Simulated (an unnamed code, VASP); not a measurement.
# SiO2: VASP beside the unnamed code

INCAR

```
SYSTEM = SiO2
  ALGO = Normal
  EDIFF = 1E-6
  ENCUT = 600
  GGA = CA
  GGA_COMPAT = .FALSE.
  ISIF = 2
  ISMEAR = 0
  LASPH = .TRUE.
  LCHARG = .TRUE.
  LELF = .TRUE.
  LREAL = .FALSE.
  LVHAR = .TRUE.
  LWAVE = .FALSE.
  NBANDS = 25
  NELM = 120
  PREC = Accurate
  SIGMA = 0.05
```

The input KPOINTS:

```
k-points
0
G
  6 6 6
  0 0 0
```

The input POSCAR:

```
SiO2
1.0
   -2.1669365883      2.3944684535      4.0139650891
    2.3117479921     -2.4467170316      4.1471440478
    2.4026968029      2.6824772461     -4.0492762221
Si O
2 4
Direct
    0.0265228674      0.0042212693      0.0194127871
    0.7485985034      0.2671574831      0.5053809290
    0.9612544514      0.6296116799      0.8752760807
    0.3862207544      0.2138441266      0.3352680711
    0.7597292619      0.1083542723      0.1202639704
    0.8676741615      0.0268111688      0.6443981616
```

Input for the unnamed code:

```yaml
crystal:
  lattice:
    - [-2.1669365883, 2.3944684535, 4.0139650891]
    - [2.3117479921, -2.4467170316, 4.1471440478]
    - [2.4026968029, 2.6824772461, -4.0492762221]
  atoms:
    - { symbol: Si, position: [0.0265228674, 0.0042212693, 0.0194127871] }
    - { symbol: Si, position: [0.7485985034, 0.2671574831, 0.505380929] }
    - { symbol: O, position: [0.9612544514, 0.6296116799, 0.8752760807] }
    - { symbol: O, position: [0.3862207544, 0.2138441266, 0.3352680711] }
    - { symbol: O, position: [0.7597292619, 0.1083542723, 0.1202639704] }
    - { symbol: O, position: [0.8676741615, 0.0268111688, 0.6443981616] }
basis:
  ecutwfc: 420
kpoints:
  mp_grid: { grid: [6, 6, 6] }
hamiltonian:
  xc: lda
scf:
  occupations: { method: gaussian, width: 0.05 }
output:
  forces: true
  stress: true
  eigenvalues: true
```

Change from the starting cell: all atoms moved at random, sigma 0.05 Å a component, cell strained at random, sigma 0.1.

Alike in both runs: task single point; functional LDA; k mesh 6 × 6 × 6; occupations gaussian, width 0.05 eV; no spin polarisation.

```csv
,VASP,unnamed code
version,VASP 6.6.1,unnamed code
potentials or method,"VASP PAW LDA potentials, release 64 (Si, O)","scalar-relativistic, plane waves, PAW"
plane-wave cutoff (eV),600,420
valence electrons in the cell,32,32
```

```tsv
	VASP	unnamed code	unnamed code less VASP
gap on the k mesh at the Fermi level (eV)	4.02	4.02	+0.002
least direct gap on the mesh (eV)	4.02	4.02	+0.002
pressure (GPa)	-13.2	-13.4	-0.21
traceless stress, the component that is largest in VASP (GPa)	9.12	8.99	-0.126
rms of the force components (eV/Å)	1.801	1.785	-0.0160
```

LDA's correlation is that of Perdew and Zunger in VASP and of Perdew and Wang (1992) in the unnamed code. Atom by atom the forces differ by 0.032 eV/Å (rms over components).

How long it took:

- unnamed code: 24 s of wall time on 1 thread of an Intel Xeon Platinum 8259CL (Skylake/Cascade Lake), started by `dft run input.yaml --threads 1 --pin off --max-ram 2560MiB --backend cpu --events-out ev --progress --plain --runs-dir out`.

Each time is that of a single run on a shared host, so it is rough. A run may also have computed things that aren't shown. The unnamed code was a development build. These times show the scale of the cost.
